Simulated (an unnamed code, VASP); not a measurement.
# Two plane-wave programs on CaO

```
Ca O
1.0
     0.00000    2.40356    2.40356
     2.40356    0.00000    2.40356
     2.40356    2.40356    0.00000
Ca O
1 1
Direct
  0.00000 0.00000 0.00000
  0.50000 0.50000 0.50000
```

Alike in both runs: task single point; functional LDA; k mesh 6 × 6 × 6; occupations gaussian, width 0.1 eV; no spin polarisation.

|  | VASP | unnamed code |
| --- | --- | --- |
| version | VASP 6.6.1 | unnamed code |
| potentials or method | VASP PAW LDA potentials, release 64 (Ca_sv, O) | scalar-relativistic, plane waves, PAW |
| plane-wave cutoff (eV) | 600 | 420 |
| valence electrons in the cell | 16 | 16 |

The unnamed code gave:

| Property | Result |
| --- | --- |
| gap on the k mesh at the Fermi level (eV) | 3.49 |
| least direct gap on the mesh (eV) | 3.86 |
| pressure (GPa) | -7.0 |

Question: Which values does VASP return?

Answer: gap on the k mesh at the Fermi level (eV): 3.46; least direct gap on the mesh (eV): 3.84; pressure (GPa): -6.4.

LDA's correlation is that of Perdew and Zunger in VASP and of Perdew and Wang (1992) in the unnamed code.

Run times:

- unnamed code: 0.21 s of wall time on 4 threads of an Intel Xeon 6975P-C (Granite Rapids), started by `dft run input.yaml --threads 4 --pin off --max-ram 8192MiB --backend cpu --events-out ev --progress --plain --runs-dir out`.

Each time is that of a single run on a shared host, so it is rough. A run may also have computed things that aren't shown. The unnamed code was a development build.
